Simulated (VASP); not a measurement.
A run of VASP 6.6.1:

The input INCAR:

```
ALGO = Normal
DIPOL = 0.5 0.5 0.496
EDIFF = 1E-6
ENCUT = 400
GGA = PS
GGA_COMPAT = False
IDIPOL = 3
ISIF = 2
ISMEAR = 1
IVDW = 13
LASPH = True
LCHARG = True
LDIPOL = True
LELF = True
LREAL = False
LVACPOTAV = True
LVHAR = True
LWAVE = False
NBANDS = 127
NELM = 120
NELMDL = -8
PREC = Accurate
SIGMA = 0.1
```

KPOINTS

```
k-points
0
Gamma
  6 6 1
```

File POSCAR:

```
Zn4WS2
1.0
    0.0000000285      5.4225970020      0.0000000000
   -4.6961067724     -2.7112984763      0.0000000000
    0.0000000000      0.0000000000     24.8000028453
Zn S W
12 6 3
Direct
    0.1666666667      0.3333333333      0.2822580321
    0.1666666667      0.8333333333      0.2822580321
    0.6666666667      0.3333333333      0.2822580321
    0.6666666667      0.8333333333      0.2822580321
    0.3334294798      0.6664235969      0.3768705726
    0.3333333333      0.1666666667      0.3764583407
    0.8335764031      0.6670058829      0.3768705726
    0.8329941171      0.1665705202      0.3768705726
    0.1669754979      0.3335120200      0.4704811214
    0.1664879800      0.8334634779      0.4704811214
    0.6665365221      0.3330245021      0.4704811214
    0.6666666667      0.8333333333      0.4737092842
    0.3333333333      0.1666666667      0.5923218912
    0.0000000000      0.5000000000      0.5923027578
    0.6666666667      0.8333333333      0.5922353197
    0.3333333333      0.1666666667      0.7193933580
    0.0000000000      0.5000000000      0.7193815669
    0.6666666667      0.8333333333      0.7193366268
    0.6666570134      0.4999697653      0.6559842803
    0.3333127519      0.8333429866      0.6559842803
    0.0000302347      0.1666872481      0.6559842803
```

Potentials or basis: VASP PAW PBE potentials, release 64 (Zn, S, W_sv).

Run with:

```bash
$ cat potpaw_PBE.64/Zn/POTCAR potpaw_PBE.64/S/POTCAR potpaw_PBE.64/W_sv/POTCAR > POTCAR
$ mpirun -np 1 vasp_std > vasp.out
```

Hardware: 1 thread of Intel Xeon 8259CL, with other jobs on the host.

**Question.** Estimate the wall time of this run.

**Answer.** Wall time 41 min on 1 thread of Intel Xeon 8259CL, on a shared host, peak memory 0.66 GiB. Counts: scf iterations 27, k points 8.
